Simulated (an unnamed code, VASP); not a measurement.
**Two plane-wave programs on Sn**

The input POSCAR:

```
Sn
1.0
    0.0000000000      3.2840539893      3.2840539893
    3.2840539893      0.0000000000      3.2840539893
    3.2840539893      3.2840539893      0.0000000000
Sn
2
Direct
    0.5000000000      0.5000000000      0.5000000000
    0.7500000000      0.7500000000      0.7500000000
```

Contents of INCAR.step1:

```
PREC = Accurate ; ENCUT = 520
ISMEAR = 1 ; SIGMA = 1.0
LREAL = F ; LASPH = T
NELM = 100 ; NBANDS = 21
GGA = PE ; ALGO = Normal
EDIFF = 1E-4 ; LWAVE = T
LCHARG = F
```

The input INCAR.step2:

```
PREC = Accurate ; ENCUT = 520
EDIFF = 1E-6 ; ISMEAR = 1
SIGMA = 1.0 ; LREAL = F
LASPH = T ; NELM = 100
ALGO = Normal ; ISIF = 2
LWAVE = F ; LCHARG = F
METAGGA = R2SCAN ; LMIXTAU = T
NBANDS = 21 ; ISTART = 1
```

File KPOINTS:

```
Automatic mesh
0
Gamma
  8 8 8
```

Input for the unnamed code:

```yaml
crystal:
  lattice:
    - [0.0, 3.2840539893, 3.2840539893]
    - [3.2840539893, 0.0, 3.2840539893]
    - [3.2840539893, 3.2840539893, 0.0]
  atoms:
    - { symbol: Sn, position: [0.5, 0.5, 0.5] }
    - { symbol: Sn, position: [0.75, 0.75, 0.75] }
hamiltonian:
  xc: r2scan
  pseudopotentials:
    kind: paw
    paw:
      Sn: "pseudopotentials/Sn.paw"
basis:
  ecutwfc: 500
  fft_grid_basis: typed
kpoints:
  mp_grid: { grid: [8, 8, 8], shift: [0, 0, 0] }
magnetization:
  spin_polarized: false
scf:
  occupations: { method: methfessel_paxton, width: 1.0 }
  lower_state_search: "off"
output:
  stress: true
  write_density: true
  write_potential: true
  elf: true
  volumetric_format: npy
```

Alike in both runs: task single point; functional r2SCAN; k mesh 8 × 8 × 8; occupations methfessel-paxton of order 1, width 1 eV; no spin polarisation.

```csv
,VASP,unnamed code
version,VASP 6.6.1,unnamed code
potentials or method,"VASP PAW PBE potentials, release 64 (Sn_d)","plane waves (500 eV) with PAW, scalar-relativistic"
plane-wave cutoff (eV),520,500
valence electrons in the cell,28,28
```

VASP gave:

| Property | Result |
| --- | --- |
| pressure (GPa) | -0.2 |

Estimate the unnamed code's values.

pressure (GPa): -0.1.

VASP's potentials were made for PBE, not for r2SCAN.

Run times:

|  | unnamed code | VASP |
| --- | --- | --- |
| wall time | 4.2 s | not given |
| run on | 2 threads | 1 core |
| processor | Arm Neoverse V1 | Intel Xeon Platinum 8259CL (Skylake/Cascade Lake) |
| launch command | `dft run input.yaml --threads 2 --pin off --max-ram 5120MiB --backend cpu --events-out ev --progress --plain --runs-dir out` | `mpirun -np 1 vasp_std > vasp.out` |

Each time is that of a single run on a host shared with other jobs, which can slow it. A run may also have computed things that aren't shown. The unnamed code was a development build.
